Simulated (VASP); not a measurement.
A run of VASP 6.6.1:

INCAR

```
PREC = Accurate ; ENCUT = 520
EDIFF = 1E-6 ; ISMEAR = 0
SIGMA = 0.02 ; LREAL = F
LASPH = T ; NELM = 80
ALGO = Normal ; ISIF = 2
LWAVE = F ; LCHARG = F
GGA = PE ; NBANDS = 31
```

KPOINTS

```
Automatic mesh
0
Gamma
  6 6 6
```

POSCAR

```
Be3CdSe4
1.0
   -2.7279533639      2.7279533639      5.3672657619
    2.7279533639     -2.7279533639      5.3672657619
    2.7279533639      2.7279533639     -5.3672657619
Be Cd Se
3 1 4
Direct
    0.5000000000      0.5000000000      0.0000000000
    0.7500000000      0.2500000000      0.5000000000
    0.2500000000      0.7500000000      0.5000000000
    0.0000000000      0.0000000000      0.0000000000
    0.4158678908      0.8579890285      0.0000000000
    0.8579890285      0.4158678908      0.0000000000
    0.1420109715      0.1420109715      0.5578788623
    0.5841321092      0.5841321092      0.4421211377
```

Potentials or basis: VASP PAW PBE potentials, release 64 (Be, Cd, Se).

Launch:

```bash
$ cat potpaw_PBE.64/Be/POTCAR potpaw_PBE.64/Cd/POTCAR potpaw_PBE.64/Se/POTCAR > POTCAR
$ mpirun -np 1 vasp_std > vasp.out
```

Hardware: 1 thread of Intel(R) Xeon(R) Platinum 8259CL CPU @ 2.50GHz (Skylake/Cascade Lake) (shared host).

Problem. How long does it take, and how much memory?

Solution. It took 3.2 min on 1 thread of Intel(R) Xeon(R) Platinum 8259CL CPU @ 2.50GHz (Skylake/Cascade Lake), with other jobs on the host, peak memory 0.42 GiB. Counts: scf iterations 14, k points 30.
